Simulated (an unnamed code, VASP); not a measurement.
## Two plane-wave programs on MoS2

INCAR

```
SYSTEM = MoS2
PREC = Accurate
ENCUT = 520
EDIFF = 1E-6
ISMEAR = 0
SIGMA = 0.1
LREAL = .FALSE.
LASPH = .TRUE.
NELM = 100
ALGO = Normal
ISIF = 2
LWAVE = .FALSE.
LCHARG = .TRUE.
GGA = PE
LELF = .TRUE.
LVHAR = .TRUE.
NBANDS = 35
```

The input KPOINTS:

```
regular mesh
0
G
  4 4 1
  0 0 0
```

POSCAR

```
MoS2
1.0
    1.5922595385     -2.7578744195      0.0000000000
   -4.7767786154     -2.7578744195      0.0000000000
    0.0000000000      0.0000000000    -18.9492877439
Mo S
2 4
Direct
    0.0000000000      0.6666666667      1.0000000000
    0.5000000000      0.1666666667      1.0000000000
    0.5000000000      0.5000000000      0.0824830365
    1.0000000000      0.0000000000      0.0824830365
    0.5000000000      0.5000000000      0.9175169635
    1.0000000000      1.0000000000      0.9175169635
```

Input for the unnamed code:

```yaml
crystal:
  lattice:
    - [1.5922595385, -2.7578744195, 0.0]
    - [-4.7767786154, -2.7578744195, 0.0]
    - [0.0, 0.0, -18.9492877439]
  atoms:
    - { symbol: Mo, position: [0.0, 0.6666666667, 1.0] }
    - { symbol: Mo, position: [0.5, 0.1666666667, 1.0] }
    - { symbol: S, position: [0.5, 0.5, 0.0824830365] }
    - { symbol: S, position: [1.0, 0.0, 0.0824830365] }
    - { symbol: S, position: [0.5, 0.5, 0.9175169635] }
    - { symbol: S, position: [1.0, 1.0, 0.9175169635] }
basis:
  ecutwfc: 420
kpoints:
  mp_grid: { grid: [4, 4, 1] }
hamiltonian:
  xc: pbe
scf:
  occupations: { method: gaussian, width: 0.1 }
  lower_state_search: "off"
output:
  forces: true
  stress: true
  eigenvalues: true
```

Alike in both runs: task single point; functional PBE; k mesh 4 × 4 × 1; occupations gaussian, width 0.1 eV; no spin polarisation.

```csv
,VASP,unnamed code
version,VASP 6.6.1,unnamed code
potentials or method,"VASP PAW PBE potentials, release 64 (Mo_sv, S)","scalar-relativistic, plane waves, PAW"
plane-wave cutoff (eV),520,420
valence electrons in the cell,52,52
```

The unnamed code gave:

```
gap on the k mesh at the Fermi level (eV) : 1.84
least direct gap on the mesh (eV)         : 1.98
rms of the force components (eV/Å)        : 0.010
```

Question: What did VASP give for the same quantities?

Answer: gap on the k mesh at the Fermi level (eV): 1.85; least direct gap on the mesh (eV): 1.99; rms of the force components (eV/Å): 0.014.

Atom by atom the forces differ by 0.005 eV/Å (rms over components).

The k mesh is coarse, so the values compare programs but aren't converged.

Time and hardware:

|  | unnamed code | VASP |
| --- | --- | --- |
| wall time | 7.5 s | not given |
| run on | 1 thread | 1 core |
| processor | Intel Xeon at 2.7 GHz | Intel Xeon Platinum 8488C (Sapphire Rapids) |
| launch command | `dft run input.yaml --threads 1 --pin off --max-ram 2560MiB --backend cpu --events-out ev --progress --plain --runs-dir out` | `mpirun -np 1 vasp_std > vasp.out` |

Each run was timed once on a host shared with other jobs, which can slow it. A time includes anything else that the run computed. The unnamed code was a development build. These times show the scale of the cost.
